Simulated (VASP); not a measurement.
**MnO: single point with PBE**

MnO:

```
Mn O
1.0
     0.00000    2.43651    2.38778
     2.43651    0.00000    2.38778
     2.43651    2.43651    0.00000
Mn O
1 1
Direct
  0.00000 0.00000 0.00000
  0.25000 0.25000 0.25000
```

| Property | Result |
| --- | --- |
| Program | VASP 6.6.1 |
| Task | single point |
| Functional | PBE |
| Potentials or basis | VASP PAW PBE potentials, release 64 (Mn_pv, O) |
| Cutoff | 520 eV |
| k mesh | 8 × 8 × 8 |
| Occupations | fermi-dirac, width 0.05 eV |
| Spin | collinear spin, ferromagnetic start |
| Starting moments | [4.0, 0.0] μB |

```
Pressure                                              : -2.5 GPa
Net moment                                            : 5.00 μB per cell
Site moments                                          : Mn +4.43; O +0.19 μB
Valence electrons inside the program's atomic spheres : Mn 11.35; O 4.98
```

Stress tensor (GPa, compression positive):
```
-2.64  0.00  0.00
 0.00 -2.64  0.00
 0.00  0.00 -2.16
```

Levels at points of the mesh, in eV from the Fermi level:
Spin up:
```tsv
k point	band 9	band 10	band 11	band 12	band 13	band 14	band 15	band 16
(0.00, 0.00, 0.00)	-2.71	-1.40	-0.02	-0.02	0.04	11.84	11.87	11.87
(0.50, 0.00, 0.00)	-2.56	-2.48	-0.81	-0.78	3.82	5.11	11.20	11.52
(0.50, 0.50, 0.00)	-2.44	-2.01	-1.76	-1.76	3.70	7.82	9.10	11.33
(0.50, 0.00, 0.50)	-2.45	-2.06	-1.79	-1.73	3.70	7.49	9.36	11.36
```
Spin down:
```
           k point  band 4  band 5  band 6  band 7  band 8  band 9  band 10  band 11
(0.00, 0.00, 0.00)  -18.94   -4.47   -4.47   -4.43    0.00    1.56     1.63     3.34
(0.50, 0.00, 0.00)  -18.53   -5.75   -4.33   -4.26    1.43    1.73     1.74     2.72
(0.50, 0.50, 0.00)  -18.40   -5.73   -4.24   -4.24    0.38    1.68     2.05     2.32
(0.50, 0.00, 0.50)  -18.42   -5.78   -4.19   -4.16    0.32    1.64     2.05     2.30
```

It took 110 s on 1 thread of AMD EPYC 7R13, on a shared host, peak memory 0.17 GiB.

Caveat: a cell with one magnetic atom can't hold antiferromagnetic order, which such compounds often take; semilocal functionals often make such compounds metallic where correlation or magnetic order opens a gap, which also shifts bond lengths.
